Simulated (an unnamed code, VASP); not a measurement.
## KCd2 in VASP and in the unnamed code

```
CELL_PARAMETERS angstrom
6.94017 0.00000 0.00000
0.00000 6.94017 0.00000
0.00000 0.00000 6.73059
ATOMIC_POSITIONS crystal
K 0.00000 0.00000 0.00000
K 0.50000 0.50000 0.50000
Cd 0.34912 0.34912 0.00000
Cd 0.15088 0.84912 0.50000
Cd 0.65088 0.65088 0.00000
Cd 0.84912 0.15088 0.50000
```

Alike in both runs: functional PBE; k mesh 4 × 4 × 4; occupations gaussian, width 0.1 eV; no spin polarisation.

The unnamed code relaxed the structure, and its values are those at the end. VASP's run is a single point on that final structure, the one shown.

```csv
,VASP,unnamed code
version,VASP 6.6.1,unnamed code
potentials or method,"VASP PAW PBE potentials, release 64 (K_sv, Cd)","scalar-relativistic, plane waves, PAW"
plane-wave cutoff (eV),520,420
valence electrons in the cell,66,98
```

```csv
,VASP,unnamed code,unnamed code less VASP
gap on the k mesh at the Fermi level (eV),none,none,-
pressure (GPa),0.1,0.0,-0.02
rms of the force components (eV/Å),0.013,0.008,-0.0052
```

A gap of «none» marks a metal or a gap that the smearing closes. VASP's potentials hold 66 valence electrons a cell and the unnamed code's 98, so a difference there can come from the potentials and not from the codes.

Time and hardware:

- unnamed code: 5.7 min of wall time on 1 thread of an Intel Xeon at 2.8 GHz (Skylake/Cascade Lake), started by `dft run input.yaml --threads 1 --pin off --max-ram 2560MiB --backend cpu --events-out ev --progress --plain --runs-dir out`.

Each time is that of a single run on a host shared with other jobs, which can slow it. The unnamed code's time covers its whole relaxation, of 23 steps. The unnamed code was a development build. These times show the scale of the cost.
